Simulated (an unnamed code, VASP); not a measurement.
CdSe in VASP and in the unnamed code

```
Cd Se
1.0
     4.38338    0.00000    0.00000
    -2.19169    3.79612    0.00000
     0.00000    0.00000    7.15355
Cd Se
2 2
Direct
  0.33333 0.66667 0.00458
  0.66667 0.33333 0.50458
  0.33333 0.66667 0.38042
  0.66667 0.33333 0.88042
```

Alike in both runs: task single point; functional r2SCAN; k mesh 12 × 12 × 6; occupations gaussian, width 0.02 eV; no spin polarisation.

```csv
,VASP,unnamed code
version,VASP 6.6.1,unnamed code
potentials or method,"VASP PAW PBE potentials, release 64 (Cd, Se)","scalar-relativistic, plane waves, PAW"
plane-wave cutoff (eV),520,500
valence electrons in the cell,36,72
```

VASP gave:

| Item | Value |
| --- | --- |
| gap on the k mesh at the Fermi level (eV) | 1.02 |
| least direct gap on the mesh (eV) | 1.02 |

Problem. Which values does the unnamed code return?

Solution. gap on the k mesh at the Fermi level (eV): 1.03; least direct gap on the mesh (eV): 1.03.

VASP's potentials were made for PBE, not for r2SCAN. VASP's potentials hold 36 valence electrons a cell and the unnamed code's 72, so a difference there can come from the potentials and not from the codes.

How long it took:

- unnamed code: 86 s of wall time on 1 thread of an Arm Neoverse V2, started by `dft run input.yaml --threads 1 --pin off --max-ram 2560MiB --backend cpu --events-out ev --progress --plain --runs-dir out`.

Each time is that of a single run on a shared host, so it is rough. A run may also have computed things that aren't shown. The unnamed code was a development build. These times show the scale of the cost.
